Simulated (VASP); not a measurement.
A run of VASP 6.6.1 is set up as follows.

The input INCAR:

```
ALGO     = Normal         # electronic algorithm
EDIFF    = 1E-6           # SCF threshold, eV
ENCUT    = 650            # plane-wave cutoff, eV
GGA      = PS             # functional
GGA_COMPAT= False        
ISIF     = 2              # what is computed and relaxed
ISMEAR   = -1             # smearing method
ISYM     = 0            
LASPH    = True           # aspherical terms in the spheres
LCHARG   = True           # write CHGCAR
LELF     = True           # ELF
LREAL    = Auto         
LVHAR    = True         
LWAVE    = False          # write WAVECAR
NBANDS   = 198            # bands
NELECT   = 320.0        
NELM     = 120            # most SCF steps
PREC     = Accurate       # precision mode
SIGMA    = 0.05           # smearing width, eV
```

File KPOINTS:

```
Automatic mesh
0
Gamma
  1 1 1
  0.25 0.25 0.25
```

File POSCAR:

```
Li32HBr32
1.0
   10.8226280000      0.0000000000      0.0000000000
    0.0000000000     10.8226280000      0.0000000000
    0.0000000000      0.0000000000     10.8226280000
Br H Li
32 1 32
Direct
    0.2457800000      0.9984070000      0.9971360000
    0.2470750000      0.9983560000      0.4972990000
    0.2458230000      0.4984110000      0.9993530000
    0.7450490000      0.9984070000      0.9952850000
    0.7468920000      0.9984030000      0.4960060000
    0.7410750000      0.4983960000      0.9913180000
    0.7490990000      0.4984210000      0.4960620000
    0.9955190000      0.2500490000      0.9967490000
    0.9987600000      0.2509940000      0.4975180000
    0.9954810000      0.7467270000      0.9967310000
    0.9987500000      0.7457620000      0.4974750000
    0.4946920000      0.2511840000      0.9933720000
    0.4967080000      0.2504680000      0.4952240000
    0.4946590000      0.7456330000      0.9933500000
    0.4968350000      0.7462650000      0.4953710000
    0.9969250000      0.9983950000      0.2471570000
    0.9950160000      0.9983620000      0.7464540000
    0.0010870000      0.4984010000      0.2513290000
    0.9931560000      0.4984150000      0.7464630000
    0.4962270000      0.9983710000      0.2452560000
    0.4948560000      0.9984740000      0.7450830000
    0.4962430000      0.4984070000      0.2434020000
    0.4826090000      0.4979920000      0.7328260000
    0.2472820000      0.2510000000      0.2490180000
    0.2450000000      0.2504620000      0.7469200000
    0.2472490000      0.7457530000      0.2489910000
    0.2451550000      0.7462700000      0.7470640000
    0.7465240000      0.2500620000      0.2457650000
    0.7431270000      0.2511820000      0.7449170000
    0.7464960000      0.7467250000      0.2457190000
    0.7430910000      0.7456410000      0.7448950000
    0.2586390000      0.4987850000      0.5088530000
    0.3706000000      0.4983840000      0.6208080000
    0.9947480000      0.9983460000      0.9973800000
    0.9957240000      0.9983450000      0.4962860000
    0.9914210000      0.4984200000      0.0008270000
    0.9847330000      0.4981270000      0.4979900000
    0.4960370000      0.9984720000      0.9963770000
    0.4984870000      0.9983570000      0.4936630000
    0.4945310000      0.4984420000      0.0076780000
    0.5206390000      0.4982640000      0.4718590000
    0.2450030000      0.2450070000      0.9979030000
    0.2466350000      0.2377600000      0.4968600000
    0.2449630000      0.7518080000      0.9979580000
    0.2468250000      0.7589370000      0.4971280000
    0.7454540000      0.2468200000      0.9956630000
    0.7476610000      0.2449980000      0.4952630000
    0.7455710000      0.7500070000      0.9958090000
    0.7477720000      0.7518200000      0.4951970000
    0.2460530000      0.9983770000      0.2459450000
    0.2434060000      0.9983420000      0.7487360000
    0.2477710000      0.4981240000      0.2349700000
    0.2216220000      0.4982730000      0.7709110000
    0.7471570000      0.9983280000      0.2449740000
    0.7461700000      0.9985000000      0.7462770000
    0.7506150000      0.4984540000      0.2416380000
    0.7574880000      0.4984200000      0.7447900000
    0.9964190000      0.2468050000      0.2466010000
    0.9940130000      0.2449930000      0.7472320000
    0.9963300000      0.7499070000      0.2465860000
    0.9941710000      0.7517640000      0.7473480000
    0.4969610000      0.2449550000      0.2442210000
    0.4950310000      0.2377430000      0.7452780000
    0.4971460000      0.7517990000      0.2443650000
    0.4951440000      0.7589890000      0.7454190000
```

Potentials or basis: VASP PAW PBE potentials, release 64 (Br, H, Li_sv).

The run is started by

```console
$ cat potpaw_PBE.64/Br/POTCAR potpaw_PBE.64/H/POTCAR potpaw_PBE.64/Li_sv/POTCAR > POTCAR
$ mpirun -np 1 vasp_std > vasp.out
```

Problem. Predict the largest force.

Solution. 0.011 eV/Å.

Forces in eV/Å, atoms in the order of the input:
```
Br  -0.002  0.001  0.000
Br   0.001  0.001  0.001
Br   0.001 -0.003 -0.001
Br   0.000 -0.001  0.000
Br   0.001  0.001  0.000
Br   0.003  0.001  0.004
Br   0.001 -0.003 -0.004
Br  -0.003 -0.002 -0.002
Br  -0.002 -0.003 -0.001
Br  -0.002  0.003 -0.004
Br  -0.001  0.001  0.004
Br   0.000 -0.006  0.001
Br   0.002 -0.004 -0.001
Br   0.002  0.006  0.002
Br   0.000  0.005 -0.001
Br  -0.002  0.001 -0.001
Br  -0.002  0.001  0.002
Br  -0.005 -0.001 -0.005
Br  -0.003  0.000  0.004
Br   0.002  0.001 -0.003
Br   0.001 -0.002  0.002
Br   0.002  0.000 -0.005
Br   0.005  0.006  0.007
Br   0.001 -0.004 -0.001
Br  -0.001 -0.003  0.004
Br   0.003  0.003 -0.002
Br  -0.004  0.004  0.002
Br  -0.002 -0.002 -0.001
Br   0.002 -0.002  0.001
Br  -0.001  0.000 -0.001
Br   0.000  0.004  0.001
Br   0.000 -0.006  0.000
H   -0.003  0.000 -0.002
Li   0.002  0.002  0.003
Li   0.002 -0.001 -0.001
Li  -0.001 -0.003  0.005
Li   0.006  0.006 -0.001
Li   0.001  0.000  0.001
Li   0.000  0.000 -0.003
Li  -0.001  0.001 -0.004
Li  -0.002  0.000  0.001
Li   0.001  0.004 -0.001
Li   0.000  0.004  0.002
Li   0.000  0.000  0.003
Li  -0.003 -0.006 -0.001
Li   0.000  0.003  0.004
Li   0.000  0.002  0.000
Li  -0.002 -0.004  0.001
Li  -0.001  0.000  0.001
Li  -0.001 -0.003  0.003
Li   0.000  0.000 -0.003
Li  -0.005  0.004  0.005
Li   0.004  0.000 -0.005
Li   0.002  0.001  0.002
Li   0.000 -0.002 -0.002
Li   0.004 -0.001  0.000
Li  -0.004 -0.002 -0.001
Li   0.002  0.002  0.000
Li   0.001  0.001  0.000
Li   0.005 -0.003  0.001
Li   0.000  0.000 -0.004
Li   0.000  0.003  0.001
Li   0.000  0.004 -0.001
Li  -0.004 -0.002  0.000
Li   0.000 -0.007 -0.004
```

Caveat: the cell carries a net charge on a neutralising background, which shifts energy and pressure; the PAW data sets were made with another functional, which shifts forces and pressure a little.

Cost: the PBEsol single point behind this (65 atoms in its input) took 53 min of wall time on one MPI rank of Intel Xeon 8259CL. The host was shared with other jobs, which can slow a run.
